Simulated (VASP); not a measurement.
Input of a VASP 6.6.1 run:

File POSCAR:

```
MgCdSe2
1.0
    2.1376581536      1.2341775104      6.9627500308
   -2.1376581536      1.2341775104      6.9627500308
    0.0000000000     -2.4683550208      6.9627500308
Mg Cd Se
1 1 2
Direct
    1.0010661849      0.0010661849      0.0010661849
    0.4990980088      0.4990980088      0.4990980088
    0.3720301140      0.3720301140      0.3720301140
    0.8778056923      0.8778056923      0.8778056923
```

INCAR.step1

```
SYSTEM = MgCdSe2
PREC = Accurate
ENCUT = 500
EDIFF = 1E-8
ISMEAR = 0
SIGMA = 0.01
LREAL = .FALSE.
LASPH = .TRUE.
NELM = 60
ALGO = Normal
LWAVE = .TRUE.
LCHARG = .FALSE.
GGA = PE
```

File INCAR.step2:

```
SYSTEM = MgCdSe2
PREC = Accurate
ENCUT = 500
EDIFF = 1E-8
ISMEAR = 0
SIGMA = 0.01
LREAL = .FALSE.
LASPH = .TRUE.
NELM = 1
ALGO = Exact
LWAVE = .TRUE.
LCHARG = .FALSE.
GGA = PE
NBANDS = 159
LOPTICS = .TRUE.
ISTART = 1
```

The input INCAR.step3:

```
SYSTEM = MgCdSe2
PREC = Accurate
ENCUT = 500
EDIFF = 1E-8
ISMEAR = 0
SIGMA = 0.01
LREAL = .FALSE.
LASPH = .TRUE.
ALGO = EVGW0
LWAVE = .FALSE.
LCHARG = .FALSE.
GGA = PE
NELMGW = 1
NBANDS = 159
ENCUTGW = 150.0
NOMEGA = 48
PRECFOCK = Fast
ISTART = 1
NBANDSGW = 21
```

File KPOINTS:

```
regular mesh
0
G
  4 4 4
  0 0 0
```

Potentials or basis: VASP PAW PBE potentials, release 64 (Mg_GW, Cd_GW, Se_GW).

Command:

```console
$ cat potpaw_PBE.64/Mg_GW/POTCAR potpaw_PBE.64/Cd_GW/POTCAR potpaw_PBE.64/Se_GW/POTCAR > POTCAR
$ cp INCAR.step1 INCAR
$ mpirun -np 1 vasp_std > vasp.out
$ cp INCAR.step2 INCAR
$ mpirun -np 1 vasp_std > vasp.out
$ cp INCAR.step3 INCAR
$ mpirun -np 1 vasp_std > vasp.out
```

Q: What does it give for the quasiparticle gap?

A: 2.31 eV.

Q: Predict the least direct quasiparticle gap.

A: 2.31 eV.

Q: Predict the band gap on the k mesh, mean-field level.

A: 1.31 eV, direct.

Caveat: the k points lie up to 0.43 Å⁻¹ apart; bands, screening cutoff and mesh are small and nothing is extrapolated, so the quasiparticle values aren't converged.

Cost: the VASP run behind this (4 atoms in its input) needed 61 min (wall time) on one MPI rank of Intel Xeon 6975P-C (Granite Rapids). The host was shared, so the time is rough.
